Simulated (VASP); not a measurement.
**Pd: single point with PBE0**

Crystal: Pd.

```
CELL_PARAMETERS angstrom
0.00000 1.97371 1.97371
1.97371 0.00000 1.97371
1.97371 1.97371 0.00000
ATOMIC_POSITIONS crystal
Pd 0.00000 0.00000 0.00000
```

```
Program                            : VASP 6.6.1
Task                               : single point
Functional                         : PBE0
Potentials or basis                : VASP PAW PBE potentials, release 64 (Pd)
Cutoff                             : 400 eV
k mesh                             : 7 × 7 × 7
Occupations                        : fermi-dirac, width 0.1 eV
Spin                               : collinear spin
Starting moments                   : [0.288] μB
Dipole correction                  : no
Grid for exact exchange (PRECFOCK) : Normal
Further INCAR settings             : ALGO = Normal; EDIFF = 1e-06; NBANDS = 15
Share of exact exchange            : 0.25
```

```
Pressure                                              : -5.2 GPa
Band gap on the k mesh                                : zero (filled and empty bands overlap)
Net moment                                            : 0.04 μB per cell
Site moments                                          : Pd +0.04 μB
Valence electrons inside the program's atomic spheres : Pd 9.49
```

Levels at points of the mesh, in eV from the Fermi level:
Spin up:
```
           k point  band 3  band 4  band 5  band 6  band 7  band 8
(0.00, 0.00, 0.00)   -3.60   -3.60   -2.15   -2.15   19.03   23.78
```
Spin down:
```
           k point  band 3  band 4  band 5  band 6  band 7  band 8
(0.00, 0.00, 0.00)   -3.53   -3.53   -2.13   -2.13   19.01   23.77
```

It took 20 min on 1 thread of Intel(R) Xeon(R) Platinum 8259CL CPU @ 2.50GHz (Skylake/Cascade Lake) (shared host), peak memory 0.14 GiB.

Caveat: the k points lie up to 0.39 Å⁻¹ apart, too coarse for converged energies and pressures of a metal; the PAW data sets were made with another functional, which shifts forces and pressure a little.
